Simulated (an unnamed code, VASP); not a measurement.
One calculation of Sc, two programs

```
CELL_PARAMETERS angstrom
0.00000 2.33861 2.33861
2.33861 0.00000 2.33861
2.33861 2.33861 0.00000
ATOMIC_POSITIONS crystal
Sc 0.00000 0.00000 0.00000
```

Change from the starting cell: strain +0.030 along x and y, +0.030 along z, atoms carried along.

Alike in both runs: task single point; functional PBEsol; k mesh 18 × 18 × 18; occupations gaussian, width 0.15 eV; no spin polarisation.

```csv
,VASP,unnamed code
version,VASP 6.6.1,unnamed code
potentials or method,"VASP PAW PBE potentials, release 64 (Sc_sv)","scalar-relativistic, plane waves, PAW"
plane-wave cutoff (eV),520,420
valence electrons in the cell,11,11
```

```csv
,VASP,unnamed code,unnamed code less VASP
gap on the k mesh at the Fermi level (eV),none,none,-
pressure (GPa),-3.8,-3.8,+0.01
```

VASP's potentials were made for PBE, not for PBEsol. A gap of «none» marks a metal or a gap that the smearing closes.

Cost of the runs:

|  | VASP | unnamed code |
| --- | --- | --- |
| wall time | not given | 2 s |
| run on | 1 core | 1 thread |
| processor | Intel Xeon 6975P-C (Granite Rapids) | Arm Neoverse V2 |
| launch command | `mpirun -np 1 vasp_std > vasp.out` | `dft run input.yaml --threads 1 --pin off --max-ram 2560MiB --backend cpu --events-out ev --progress --plain --runs-dir out` |

Each run was timed once on a host shared with other jobs, which can slow it. A time includes anything else that the run computed. The unnamed code was a development build. These times show the scale of the cost.
